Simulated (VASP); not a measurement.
# Dy2Be3O (P-6m2) in VASP: relaxation of cell and atoms with PBE

Aim: the relaxation of cell and atoms of Dy2Be3O with PBE.

Everything below comes from runs of VASP 6.6.1. Logs are shortened: lines on timing, memory, paths and dates and some standing lists are left out, and cuts for length are marked.

## Step 1: The cell of the first run

The structure is hexagonal, space group P-6m2 (No. 187). Conventional cell: a = 5.309 Å, b = 5.309 Å, c = 5.059 Å, α = 90.00°, β = 90.00°, γ = 120.00°. Dy (site symmetry -6m2) has 3 Dy at 3.07 Å and 12 Be at 3.24 to 3.97 Å and 6 O at 3.97 Å within 4.0 Å. Dy (site symmetry -6m2) has 8 Be at 2.53 to 3.24 Å and 3 Dy at 3.07 Å within 3.3 Å. Be (site symmetry 3m) has 1 O at 1.47 Å within 2.0 Å. Within 3.4 Å of Be (site symmetry -6m2) lie 2 Dy at 2.53 Å and 3 O at 3.07 Å and 6 Be at 3.40 Å. Within 2.0 Å of O (site symmetry -6m2) lie 2 Be at 1.47 Å.

The cell was generated, and may not be a known phase.

## Step 2: Relaxation of cell and atoms, PBE

The input, INCAR:

```
ALGO = Normal ; EDIFF = 1E-7
EDIFFG = -0.01 ; ENCUT = 600
GGA = PE ; GGA_COMPAT = F
IBRION = 2 ; ISIF = 3
ISMEAR = 0 ; LASPH = T
LCHARG = F ; LMAXMIX = 6
LREAL = F ; LWAVE = F
NELM = 200 ; NELMIN = 4
NSW = 100 ; PREC = Accurate
SIGMA = 0.1
```

The input, KPOINTS:

```
k-points
0
Gamma
  12 12 8
```

The input, POSCAR:

```
Dy2Be3O
1.0
    5.3091760683      0.0000000000      0.0000000000
   -2.6545880341      4.5978813483      0.0000000000
    0.0000000000      0.0000000000      5.0590002107
Dy Be O
2 3 1
Direct
    0.6666666667      0.3333333333      0.0000000000
    0.0000000000      0.0000000000      0.0000000000
    0.3333333333      0.6666666667      0.2101274276
    0.3333333333      0.6666666667      0.7898725724
    0.0000000000      0.0000000000      0.5000000000
    0.3333333333      0.6666666667      0.5000000000
```

Potentials or basis: VASP PAW PBE potentials, release 64 (Dy_3, Be, O), 4f in core.

Command:

```
$ cat potpaw_PBE.64/Dy_3/POTCAR potpaw_PBE.64/Be/POTCAR potpaw_PBE.64/O/POTCAR > POTCAR
$ mpirun -np 1 vasp_std > vasp.out
```

OUTCAR:

```text
EDIFF = 1E-7
   EDIFFG = -0.01
   ENCUT = 600
   GGA = PE
   IBRION = 2
   ISIF = 3
   ISMEAR = 0
   LASPH = T
   LREAL = F
   NELM = 200
   NELMIN = 4
   NSW = 100
   PREC = Accurate

 ion  position               nearest neighbor table
   1  0.667  0.333  0.000-   2 3.07   2 3.07   2 3.07
   2  0.000  0.000  0.000-   5 2.53   5 2.53   1 3.07   1 3.07   1 3.07
   3  0.333  0.667  0.210-   6 1.47   4 2.13
   4  0.333  0.667  0.790-   6 1.47   3 2.13
   5  0.000  0.000  0.500-   2 2.53   2 2.53
   6  0.333  0.667  0.500-   3 1.47   4 1.47

  LATTYP: Found a hexagonal cell.
 ALAT       =     5.3091760683
 C/A-ratio  =     0.9528785909

  Lattice vectors:

 A1 = (   5.3091760683,   0.0000000000,   0.0000000000)
 A2 = (  -2.6545880341,   4.5978813483,   0.0000000000)
 A3 = (   0.0000000000,   0.0000000000,   5.0590002107)

Analysis of symmetry for initial positions (statically):
=====================================================================
 Subroutine PRICEL returns:
 Original cell was already a primitive cell.

 Routine SETGRP: Setting up the symmetry group for a
 hexagonal supercell.

 Subroutine GETGRP returns: Found 12 space group operations
 (whereof 12 operations were pure point group operations)
 out of a pool of 24 trial point group operations.

The static configuration has the point symmetry D_3h.

Analysis of symmetry for dynamics (positions and initial velocities):
=====================================================================
 Subroutine PRICEL returns:
 Original cell was already a primitive cell.

 Routine SETGRP: Setting up the symmetry group for a
 hexagonal supercell.

 Subroutine GETGRP returns: Found 12 space group operations
 (whereof 12 operations were pure point group operations)
 out of a pool of 24 trial point group operations.

The dynamic configuration has the point symmetry D_3h.

 Subroutine INISYM returns: Found 12 space group operations
 (whereof 12 operations are pure point group operations),
 and found     1 'primitive' translations

----------------------------------------------------------------------------------------

                                     Primitive cell

  volume of cell :     123.4951

  direct lattice vectors                    reciprocal lattice vectors
     5.309176068  0.000000000  0.000000000     0.188353143  0.108745738  0.000000000
    -2.654588034  4.597881348  0.000000000     0.000000000  0.217491476  0.000000000
     0.000000000  0.000000000  5.059000211     0.000000000  0.000000000  0.197667515

  length of vectors
     5.309176068  5.309176068  5.059000211     0.217491476  0.217491476  0.197667515

  position of ions in fractional coordinates (direct lattice)
     0.666666667  0.333333333  0.000000000
     0.000000000  0.000000000  0.000000000
     0.333333333  0.666666667  0.210127428
     0.333333333  0.666666667  0.789872572
     0.000000000  0.000000000  0.500000000
     0.333333333  0.666666667  0.500000000

  ion indices of the primitive-cell ions
   primitive index   ion index
                 1           1
                 2           2
                 3           3
                 4           4
                 5           5
                 6           6

----------------------------------------------------------------------------------------

 KPOINTS: k-points

Automatic generation of k-mesh.
 Grid dimensions read from file:
 generate k-points for:   12   12    8

 Generating k-lattice:

  Cartesian coordinates                     Fractional coordinates (reciprocal lattice)
     0.015696095  0.009062145  0.000000000     0.083333333  0.000000000  0.000000000
     0.000000000  0.018124290  0.000000000     0.000000000  0.083333333  0.000000000
     0.000000000  0.000000000  0.024708439     0.000000000  0.000000000  0.125000000

  Length of vectors
     0.018124290  0.018124290  0.024708439

  Shift w.r.t. Gamma in fractional coordinates (k-lattice)
     0.000000000  0.000000000  0.000000000

 Subroutine IBZKPT returns following result:
 ===========================================

 Found     95 irreducible k-points:

 Following reciprocal coordinates:
            Coordinates               Weight
  0.000000  0.000000  0.000000      1.000000
  0.083333 -0.000000  0.000000      6.000000
  0.166667 -0.000000  0.000000      6.000000
  0.250000 -0.000000  0.000000      6.000000
  0.333333  0.000000  0.000000      6.000000
  0.416667  0.000000  0.000000      6.000000
[... 16 lines left out ...]
  0.250000 -0.000000  0.125000     12.000000
  0.333333  0.000000  0.125000     12.000000
 [... further k-points ...]
   k-points           NKPTS =     95   k-points in BZ     NKDIM =     95   number of bands    NBANDS=     19
   number of dos      NEDOS =    301   number of ions     NIONS =      6
   total plane-waves  NPLWV =  70560
   dimension x,y,z NGX =    42 NGY =   42 NGZ =   40
   dimension x,y,z NGXF=    84 NGYF=   84 NGZF=   80
   ions per type =               2   3   1
   NGX,Y,Z   is equivalent  to a cutoff of  13.15, 13.15, 13.14 a.u.
   NGXF,Y,Z  is equivalent  to a cutoff of  26.30, 26.30, 26.29 a.u.
 SYSTEM =  unknown system
   PREC   = accura    normal or accurate (medium, high low for compatibility)
   ISTART =      0    job   : 0-new  1-cont  2-samecut
   ICHARG =      2    charge: 1-file 2-atom 10-const
   ISPIN  =      1    spin polarized calculation?
   LNONCOLLINEAR =      F non collinear calculations
   LSORBIT =      F    spin-orbit coupling
   LASPH  =      T    aspherical Exc in radial PAW
   ENCUT  =  600.0 eV  44.10 Ry    6.64 a.u.  10.60 10.60 10.10*2*pi/ulx,y,z
   NELM   =    200;   NELMIN=  4; NELMDL= -5     # of ELM steps
   EDIFF  = 0.1E-06   stopping-criterion for ELM
   LREAL  =      F    real-space projection
   EDIFFG = -.1E-01   stopping-criterion for IOM
   NSW    =    100    number of steps for IOM
   IBRION =      2    ionic relax: 0-MD 1-quasi-New 2-CG
   NFREE  =      1    steps in history (QN), initial steepest desc. (CG)
   ISIF   =      3    stress and relaxation
   ISYM   =      2    0-nonsym 1-usesym 2-fastsym
   POTIM  = 0.5000    time-step for ionic-motion
   TEBEG  =    0.0;   TEEND  =   0.0 temperature during run
   PSTRESS=    0.0 pullay stress
   NELECT =      30.0000    total number of electrons
   NUPDOWN=      -1.0000    fix difference up-down
   EMIN   =  10.00;   EMAX   =-10.00  energy-range for DOS
   EFERMI =   0.00;   METHOD = LEGACY
   ISMEAR =     0;   SIGMA  =   0.10  broadening in eV -4-tet -1-fermi 0-gaus
   EFERMI_NEDOS =   21; number of points for ismear=-14 and -15
   IALGO  =     38    algorithm
   IMIX   =      4    mixing-type and parameters
     AMIX     =   0.40;   BMIX     =  1.00
     AMIX_MAG =   1.60;   BMIX_MAG =  1.00
  volume/ion in A,a.u.               =      20.58       138.90
  Fermi-wavevector in a.u.,A,eV,Ry     =   1.021485  1.930327 14.196753  1.043432
  Thomas-Fermi vector in A             =   2.155112
   LORBIT       =      0    0 simple, 1 ext, 2 COOP (PROOUT), +10 PAW based schemes
   GGA     = PE    functional components
   LHFCALC =     F    Hartree Fock is set to
   AEXX    =    0.0000 exact exchange contribution
   IVDW    =     0    specifies the selected vdW correction
   LEPSILON=     F    determine dielectric tensor
   LRPA    =     F    only Hartree local field effects (RPA)
 conjugate gradient relaxation of ions
 non-spin polarized calculation
 Gauss-broadening in eV      SIGMA  =   0.10
  energy-cutoff  :      600.00
  volume of cell :      123.50
 maximum number of plane-waves:      4172
   NGX = 21   NGY = 21   NGZ = 21

--------------------------------------- Ionic step        1  -------------------------------------------

 number of electron      30.0000006 magnetization

 Free energy of the ion-electron system (eV)
  ---------------------------------------------------
  ext. energy  EPLUGINS =         0.00000000
  ---------------------------------------------------
  free energy    TOTEN  =       -23.57738234 eV

  energy without entropy =      -23.53508379  energy(sigma->0) =      -23.55623307

------------------------ aborting loop because EDIFF is reached ----------------------------------------

  FORCE on cell =-STRESS in cart. coord.  units (eV):
  Direction    XX          YY          ZZ          XY          YZ          ZX
  --------------------------------------------------------------------------------------
  -------------------------------------------------------------------------------------
  Total        0.0215635      0.0215635      0.3231490      0.0000000     -0.0000000      0.0000000
  in kB        0.2797562      0.2797562      4.1924106      0.0000000     -0.0000000      0.0000000
  external PRESSURE =       1.5839744 kB  Pullay stress =       0.0000000 kB

 VOLUME and BASIS-vectors are now :
 -----------------------------------------------------------------------------
  energy-cutoff  :      600.00
  volume of cell :      123.50
      direct lattice vectors                 reciprocal lattice vectors
     5.309176068  0.000000000  0.000000000     0.188353143  0.108745738  0.000000000
    -2.654588034  4.597881348  0.000000000     0.000000000  0.217491476  0.000000000
     0.000000000  0.000000000  5.059000211     0.000000000  0.000000000  0.197667515
[... 81 lines left out ...]
 POSITION                                       TOTAL-FORCE (eV/Angst)
 -----------------------------------------------------------------------------------
      2.65498      1.53285     -0.00000         0.000000      0.000000      0.000000
      0.00000     -0.00000      0.00000         0.000000      0.000000      0.000000
     -0.00000      3.06571      1.06558         0.000000     -0.000000      0.049999
     -0.00000      3.06571      4.00460         0.000000      0.000000     -0.049999
      0.00000     -0.00000      2.53509         0.000000      0.000000      0.000000
     -0.00000      3.06571      2.53509        -0.000000     -0.000000     -0.000000
 -----------------------------------------------------------------------------------
    total drift:                                0.000000     -0.000000      0.000000

  FREE ENERGIE OF THE ION-ELECTRON SYSTEM (eV)
  ---------------------------------------------------
  free  energy   TOTEN  =       -23.5777391234 eV

  energy  without entropy=      -23.5352961844  energy(sigma->0) =      -23.55651765

--------------------------------------- Ionic step        4  -------------------------------------------

 number of electron      30.0000007 magnetization

 Free energy of the ion-electron system (eV)
  ---------------------------------------------------
  ext. energy  EPLUGINS =         0.00000000
  ---------------------------------------------------
  free energy    TOTEN  =       -23.57785794 eV

  energy without entropy =      -23.53525830  energy(sigma->0) =      -23.55655812

 E-fermi :   2.2404     XC(G=0):  -8.9504

 val. band max:        2.2403969730   @ k =   0.4167   0.1667   0.0000
 cond. band min:       2.2446834929   @ k =   0.4167   0.1667   0.1250
 fundamental gap:      0.0042865199
 Fermi energy:         2.2404428288

 k-point     1 :       0.0000    0.0000    0.0000
  band No.  band energies     occupation
      1     -21.8184      2.00000
      2     -21.8184      2.00000
      3     -21.7706      2.00000
      4     -20.6165      2.00000
      5     -20.5923      2.00000
      6     -20.5923      2.00000
[... 11 lines left out ...]
     18       3.5741      0.00000
     19       3.7142      0.00000
[... 485 lines left out ...]
 k-point    24 :       0.3333    0.0000    0.1250
  band No.  band energies     occupation
      1     -21.8559      2.00000
      2     -21.7641      2.00000
      3     -21.7456      2.00000
      4     -20.6794      2.00000
      5     -20.6246      2.00000
      6     -20.5461      2.00000
[... 11 lines left out ...]
     18       3.3598      0.00000
     19       3.7996      0.00000

 [... further k-points ...]
[... 5 lines left out ...]
  --------------------------------------------------------------------------------------
  -------------------------------------------------------------------------------------
  Total       -0.0042510     -0.0042510      0.0004656     -0.0000000      0.0000000      0.0000000
  in kB       -0.0549802     -0.0549802      0.0060224     -0.0000000      0.0000000      0.0000000
  external PRESSURE =      -0.0346460 kB  Pullay stress =       0.0000000 kB

 VOLUME and BASIS-vectors are now :
 -----------------------------------------------------------------------------
  energy-cutoff  :      600.00
  volume of cell :      123.88
      direct lattice vectors                 reciprocal lattice vectors
     5.309779138  0.000000000 -0.000000000     0.188331751  0.108733387  0.000000000
    -2.654889569  4.598403622 -0.000000000    -0.000000000  0.217466774  0.000000000
     0.000000000 -0.000000000  5.073545000     0.000000000  0.000000000  0.197100844

 POSITION                                       TOTAL-FORCE (eV/Angst)
 -----------------------------------------------------------------------------------
      2.65489      1.53280     -0.00000        -0.000000      0.000000     -0.000000
     -2.65489      4.59840     -0.00000        -0.000000     -0.000000     -0.000000
     -0.00000      3.06560      1.06869        -0.000000      0.000000     -0.000495
     -0.00000      3.06560      4.00485        -0.000000     -0.000000      0.000495
      2.65489      4.59840      2.53677        -0.000000      0.000000     -0.000000
     -0.00000      3.06560      2.53677         0.000000      0.000000     -0.000000
 -----------------------------------------------------------------------------------
    total drift:                                0.000000     -0.000000      0.000000

  FREE ENERGIE OF THE ION-ELECTRON SYSTEM (eV)
  ---------------------------------------------------
  free  energy   TOTEN  =       -23.5778579358 eV

  energy  without entropy=      -23.5352582963  energy(sigma->0) =      -23.55655812

 reached required accuracy - stopping structural energy minimisation
```

Run time: 11 min. Hardware: 1 thread of Intel Xeon Platinum 8488C (Sapphire Rapids), shared host; peak memory 0.47 GiB.

Results:

* Free energy: -23.5779 eV
* Relaxed volume: 20.65 Å³/atom
* Relaxed cell: a = 5.310 Å, b = 5.310 Å, c = 5.074 Å, α = 90.00°, β = 90.00°, γ = 120.00°
* Space group after relaxing (to 0.1 Å): P-6m2 (No. 187)
* Energy gained by relaxing: 0.1 meV/atom
* Ionic steps: 4
* Pressure after relaxing: 0.0 GPa
* Band gap on the k mesh: zero (bands 15 and 16 overlap by 1.28 eV)

Step by step:
```tsv
step	energy change (eV)	largest force (eV/Å)	pressure (GPa)	volume (Å³)
1	0.0000	0.0047	0.16	123.50
2	-0.0003	0.0579	-0.04	123.86
3	-0.0004	0.0500	-0.01	123.80
4	-0.0005	0.0005	0.00	123.88
```

Final structure:
```
CELL_PARAMETERS angstrom
5.30978 0.00000 0.00000
-2.65489 4.59840 0.00000
0.00000 0.00000 5.07355
ATOMIC_POSITIONS crystal
Dy 0.66667 0.33333 0.00000
Dy 0.00000 0.00000 0.00000
Be 0.33333 0.66667 0.21064
Be 0.33333 0.66667 0.78936
Be 0.00000 0.00000 0.50000
O 0.33333 0.66667 0.50000
```

Levels at points of the mesh, in eV from the Fermi level:
| k point | band 12 | band 13 | band 14 | band 15 | band 16 | band 17 | band 18 | band 19 |
| --- | --- | --- | --- | --- | --- | --- | --- | --- |
| (0.00, 0.00, 0.00) | -2.50 | 0.05 | 0.05 | 0.96 | 0.96 | 1.33 | 1.33 | 1.47 |
| (0.50, 0.00, 0.00) | -2.17 | -1.13 | -0.09 | 0.12 | 0.13 | 0.44 | 0.94 | 1.20 |
| (0.00, 0.00, 0.50) | -2.13 | -0.73 | -0.73 | -0.58 | -0.21 | -0.21 | 2.00 | 2.00 |
| (0.50, 0.00, 0.50) | -2.30 | -1.48 | -0.50 | -0.36 | -0.33 | -0.13 | 0.38 | 1.91 |

Caveat: spin-orbit coupling is left out, which moves the levels of the heavy elements; the 4f electrons are frozen in the core, so they carry no moment and show no levels; the run has no spin polarisation. With open d or f shells a metallic result of PBE can be an artefact of self-interaction; +U or a hybrid may open a gap.
